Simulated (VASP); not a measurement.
# Mg3NiS4 (P4/mmm) in VASP: notebook

Runs on Mg3NiS4. Level: PBE. Tasks: single point, relaxation of shape and atoms at fixed volume.

Program: VASP 6.6.1. These are calculated values, not measurements. Logs are shortened: lines on timing, memory, paths and dates and some standing lists are left out, and cuts for length are marked.

### 1 The cell of the first run

Symmetry: P4/mmm, No. 123, tetragonal system. Conventional cell: a = 3.524 Å, b = 3.524 Å, c = 9.807 Å, α = 90.00°, β = 90.00°, γ = 90.00°. Within 3.2 Å of Mg (site symmetry 4mm) lie 6 S at 2.40 to 2.51 Å. Within 3.3 Å of Mg (site symmetry 4/mmm) lie 6 S at 2.49 to 2.59 Å. Ni (site symmetry 4/mmm) has 6 S at 2.31 to 2.49 Å within 3.1 Å. S (site symmetry 4/mmm) has 2 Mg at 2.40 Å and 4 Ni at 2.49 Å within 3.2 Å. S (site symmetry 4mm) has 1 Ni at 2.31 Å and 5 Mg at 2.49 to 2.59 Å within 3.1 Å. Within 3.3 Å of S (site symmetry 4/mmm) lie 6 Mg at 2.49 to 2.51 Å.

### 2 Single point, PBE (15.22 Å³/atom)

INCAR reads:

```
SYSTEM = Mg3NiS4
PREC = Accurate
ENCUT = 520
EDIFF = 1E-7
ISMEAR = 0
SIGMA = 0.1
LREAL = .FALSE.
LASPH = .TRUE.
NELM = 60
ALGO = Normal
ISIF = 2
LWAVE = .FALSE.
LCHARG = .TRUE.
GGA = PE
LELF = .TRUE.
LVHAR = .TRUE.
NBANDS = 30
```

KPOINTS reads:

```
Automatic mesh
0
G
  10 10 4
  0 0 0
```

POSCAR reads:

```
Mg3NiS4
1.0
    3.5235097309      0.0000000000      0.0000000000
    0.0000000000      3.5235097309      0.0000000000
    0.0000000000      0.0000000000      9.8074798424
Mg Ni S
3 1 4
Direct
    0.0000000000      0.0000000000      0.7555579169
    0.0000000000      0.0000000000      0.2444420831
    0.5000000000      0.5000000000      0.5000000000
    0.5000000000      0.5000000000      0.0000000000
    0.0000000000      0.0000000000      0.0000000000
    0.5000000000      0.5000000000      0.2354856311
    0.0000000000      0.0000000000      0.5000000000
    0.5000000000      0.5000000000      0.7645143689
```

Potentials or basis: VASP PAW PBE potentials, release 64 (Mg, Ni, S).

The run is started by

```console
> cat potpaw_PBE.64/Mg/POTCAR potpaw_PBE.64/Ni/POTCAR potpaw_PBE.64/S/POTCAR > POTCAR
> mpirun -np 1 vasp_std > vasp.out
```

OUTCAR:

```text
SYSTEM = Mg3NiS4
   PREC = Accurate
   ENCUT = 520
   EDIFF = 1E-7
   ISMEAR = 0
   LREAL = .FALSE.
   LASPH = .TRUE.
   NELM = 60
   ISIF = 2
   GGA = PE

 ion  position               nearest neighbor table
   1  0.000  0.000  0.756-   5 2.40   8 2.49   8 2.49   8 2.49   8 2.49   7 2.51   3 3.53   3 3.53
                             3 3.53   3 3.53
   2  0.000  0.000  0.244-   5 2.40   6 2.49   6 2.49   6 2.49   6 2.49   7 2.51   3 3.53   3 3.53
                             3 3.53   3 3.53
   3  0.500  0.500  0.500-   7 2.49   7 2.49   7 2.49   7 2.49   8 2.59   6 2.59   2 3.53   2 3.53
                             1 3.53   2 3.53   1 3.53   1 3.53   2 3.53   1 3.53
   4  0.500  0.500  0.000-   6 2.31   8 2.31   5 2.49   5 2.49   5 2.49   5 2.49
   5  0.000  0.000  0.000-   1 2.40   2 2.40   4 2.49   4 2.49   4 2.49   4 2.49
   6  0.500  0.500  0.235-   4 2.31   2 2.49   2 2.49   2 2.49   2 2.49   3 2.59
   7  0.000  0.000  0.500-   3 2.49   3 2.49   3 2.49   3 2.49   1 2.51   2 2.51
   8  0.500  0.500  0.765-   4 2.31   1 2.49   1 2.49   1 2.49   1 2.49   3 2.59

  LATTYP: Found a simple tetragonal cell.
 ALAT       =     3.5235097309
 C/A-ratio  =     2.7834405441

  Lattice vectors:

 A1 = (   3.5235097309,   0.0000000000,   0.0000000000)
 A2 = (   0.0000000000,   3.5235097309,   0.0000000000)
 A3 = (   0.0000000000,   0.0000000000,   9.8074798424)

Analysis of symmetry for initial positions (statically):
=====================================================================
 Subroutine PRICEL returns:
 Original cell was already a primitive cell.

 Routine SETGRP: Setting up the symmetry group for a
 simple tetragonal supercell.

 Subroutine GETGRP returns: Found 16 space group operations
 (whereof 16 operations were pure point group operations)
 out of a pool of 16 trial point group operations.

The static configuration has the point symmetry D_4h.

Analysis of symmetry for dynamics (positions and initial velocities):
=====================================================================
 Subroutine PRICEL returns:
 Original cell was already a primitive cell.

 Routine SETGRP: Setting up the symmetry group for a
 simple tetragonal supercell.

 Subroutine GETGRP returns: Found 16 space group operations
 (whereof 16 operations were pure point group operations)
 out of a pool of 16 trial point group operations.

The dynamic configuration has the point symmetry D_4h.

 Subroutine INISYM returns: Found 16 space group operations
 (whereof 16 operations are pure point group operations),
 and found     1 'primitive' translations

[... 112 lines left out ...]
   ISIF   =      2    stress and relaxation
   ISYM   =      2    0-nonsym 1-usesym 2-fastsym
   POTIM  = 0.5000    time-step for ionic-motion
   TEBEG  =    0.0;   TEEND  =   0.0 temperature during run
   PSTRESS=    0.0 pullay stress
   NELECT =      40.0000    total number of electrons
   NUPDOWN=      -1.0000    fix difference up-down
   EMIN   =  10.00;   EMAX   =-10.00  energy-range for DOS
   EFERMI =   0.00;   METHOD = LEGACY
   ISMEAR =     0;   SIGMA  =   0.10  broadening in eV -4-tet -1-fermi 0-gaus
   EFERMI_NEDOS =   21; number of points for ismear=-14 and -15
   IALGO  =     38    algorithm
   IMIX   =      4    mixing-type and parameters
     AMIX     =   0.40;   BMIX     =  1.00
     AMIX_MAG =   1.60;   BMIX_MAG =  1.00
  volume/ion in A,a.u.               =      15.22       102.71
  Fermi-wavevector in a.u.,A,eV,Ry     =   1.129602  2.134638 17.361037  1.276000
  Thomas-Fermi vector in A             =   2.266296
   LORBIT       =      0    0 simple, 1 ext, 2 COOP (PROOUT), +10 PAW based schemes
   GGA     = PE    functional components
   LHFCALC =     F    Hartree Fock is set to
   AEXX    =    0.0000 exact exchange contribution
   IVDW    =     0    specifies the selected vdW correction
   LEPSILON=     F    determine dielectric tensor
   LRPA    =     F    only Hartree local field effects (RPA)
 non-spin polarized calculation
 Gauss-broadening in eV      SIGMA  =   0.10
  energy-cutoff  :      520.00
  volume of cell :      121.76
 maximum number of plane-waves:      3324
 NGX is ok and might be reduce to    28
   NGX = 13   NGY = 13   NGZ = 37

 number of electron      39.9999999 magnetization

 Free energy of the ion-electron system (eV)
  ---------------------------------------------------
  ext. energy  EPLUGINS =         0.00000000
  ---------------------------------------------------
  free energy    TOTEN  =       -34.67498472 eV

  energy without entropy =      -34.66608856  energy(sigma->0) =      -34.67053664

 E-fermi :   6.6605     XC(G=0): -10.5202

 val. band max:        6.6555864692   @ k =   0.4000   0.3000   0.5000
 cond. band min:       6.7051806971   @ k =   0.5000   0.2000   0.0000
 fundamental gap:      0.0495942279
 Fermi energy:         6.6605270163

 k-point     1 :       0.0000    0.0000    0.0000
  band No.  band energies     occupation
      1      -8.2958      2.00000
      2      -7.4196      2.00000
      3      -7.2966      2.00000
      4      -6.0056      2.00000
      5       0.3734      2.00000
      6       1.7634      2.00000
[... 781 lines left out ...]
     29      13.6289      0.00000
     30      13.6736      0.00000

 [... further k-points ...]

------------------------ aborting loop because EDIFF is reached ----------------------------------------

  FORCE on cell =-STRESS in cart. coord.  units (eV):
  Direction    XX          YY          ZZ          XY          YZ          ZX
  --------------------------------------------------------------------------------------
  -------------------------------------------------------------------------------------
  Total        6.8310099      6.8310099      6.9111973      0.0000000     -0.0000000      0.0000000
  in kB       89.8849796     89.8849796     90.9401155      0.0000000     -0.0000000      0.0000000
  external PRESSURE =      90.2366916 kB  Pullay stress =       0.0000000 kB

 VOLUME and BASIS-vectors are now :
 -----------------------------------------------------------------------------
  energy-cutoff  :      520.00
  volume of cell :      121.76
      direct lattice vectors                 reciprocal lattice vectors
     3.523509731  0.000000000  0.000000000     0.283807929  0.000000000  0.000000000
     0.000000000  3.523509731  0.000000000     0.000000000  0.283807929  0.000000000
     0.000000000  0.000000000  9.807479842     0.000000000  0.000000000  0.101962993

 POSITION                                       TOTAL-FORCE (eV/Angst)
 -----------------------------------------------------------------------------------
      0.00000      0.00000      7.41012        -0.000000      0.000000      0.001008
      0.00000      0.00000      2.39736         0.000000      0.000000     -0.001008
      1.76175      1.76175      4.90374         0.000000     -0.000000      0.000000
      1.76175      1.76175      0.00000         0.000000     -0.000000      0.000000
      0.00000      0.00000      0.00000         0.000000     -0.000000      0.000000
      1.76175      1.76175      2.30952         0.000000      0.000000      0.028150
      0.00000      0.00000      4.90374         0.000000     -0.000000      0.000000
      1.76175      1.76175      7.49796         0.000000     -0.000000     -0.028150
 -----------------------------------------------------------------------------------
    total drift:                                0.000000      0.000000     -0.000000

  FREE ENERGIE OF THE ION-ELECTRON SYSTEM (eV)
  ---------------------------------------------------
  free  energy   TOTEN  =       -34.6749847250 eV

  energy  without entropy=      -34.6660885597  energy(sigma->0) =      -34.67053664
```

Wall time 5.7 min (1 thread of Intel Xeon Platinum 8259CL at 2.50GHz (Skylake/Cascade Lake), shared host); peak memory 0.38 GiB.

Results:

```yaml
Free_energy: -34.6750 eV
Pressure: 9.0 GPa
Largest_force: 0.028 eV/Å
Band_gap_on_the_k_mesh: zero (bands 20 and 21 overlap by 1.70 eV)
```

Forces in eV/Å, atoms in the order of the input:
```
Mg   0.000  0.000  0.001
Mg   0.000  0.000 -0.001
Mg   0.000  0.000  0.000
Ni   0.000  0.000  0.000
S    0.000  0.000  0.000
S    0.000  0.000  0.028
S    0.000  0.000  0.000
S    0.000  0.000 -0.028
```

Caveat: the cell stands under pressure; the run has no spin polarisation.

(Continued in part 2 of 3.)

The gap in the log of VASP goes by the Fermi energy; the results here count the filled bands.